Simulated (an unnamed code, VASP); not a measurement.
# Two plane-wave programs on Pd

File INCAR:

```
ALGO = Normal
EDIFF = 1E-6
ENCUT = 520
ISIF = 2
ISMEAR = -1
ISPIN = 2
LASPH = T
LCHARG = F
LMAXMIX = 4
LORBIT = 11
LREAL = F
LWAVE = F
MAGMOM = 0.5
NBANDS = 15
NELM = 150
PREC = Accurate
SIGMA = 0.05
```

File KPOINTS:

```
k-points
0
Gamma
  14 14 14
```

POSCAR

```
Pd
1.0
    0.0000000000      1.9202771092      1.9202771092
    1.9202771092      0.0000000000      1.9202771092
    1.9202771092      1.9202771092      0.0000000000
Pd
1
Direct
    0.0000000000      0.0000000000      0.0000000000
```

Input for the unnamed code:

```yaml
crystal:
  lattice:
    - [0.0, 1.9202771092, 1.9202771092]
    - [1.9202771092, 0.0, 1.9202771092]
    - [1.9202771092, 1.9202771092, 0.0]
  atoms:
    - { symbol: Pd, position: [0.0, 0.0, 0.0], spin: 0.5 }
hamiltonian:
  xc: lda
  pseudopotentials:
    kind: paw
    paw:
      Pd: "pseudopotentials/Pd.paw"
basis:
  ecutwfc: 420
  fft_grid_basis: typed
kpoints:
  mp_grid: { grid: [14, 14, 14], shift: [0, 0, 0] }
magnetization:
  spin_polarized: true
scf:
  occupations: { method: fermi_dirac, width: 0.05 }
  lower_state_search: "off"
output:
  stress: true
```

Alike in both runs: task single point; functional LDA; k mesh 14 × 14 × 14; occupations fermi-dirac, width 0.05 eV; collinear spin.

```csv
,VASP,unnamed code
version,VASP 6.6.1,unnamed code
potentials or method,"VASP PAW LDA potentials, release 64 (Pd), cutoff 520 eV","plane waves (420 eV) with PAW, scalar-relativistic"
valence electrons in the cell,10,18
```

|  | VASP | unnamed code | unnamed code less VASP |
| --- | --- | --- | --- |
| pressure (GPa) | 0.3 | 0.0 | -0.36 |
| net moment per atom (μB) | 0.01 | 0.00 | -0.012 |

LDA's correlation is that of Perdew and Zunger in VASP and of Perdew and Wang (1992) in the unnamed code. VASP's potentials hold 10 valence electrons a cell and the unnamed code's 18, so a difference there can come from the potentials and not from the codes. The unnamed code's warnings: seeded moment not kept.

Cost of the runs:

- unnamed code: 4.1 s of wall time on 2 threads of an Arm Neoverse V1, started by `dft run input.yaml --threads 2 --pin off --max-ram 5120MiB --backend cpu --events-out ev --progress --plain --runs-dir out`.

Each run was timed once on a shared host, so it is rough. A time includes anything else that the run computed. The unnamed code was a development build.
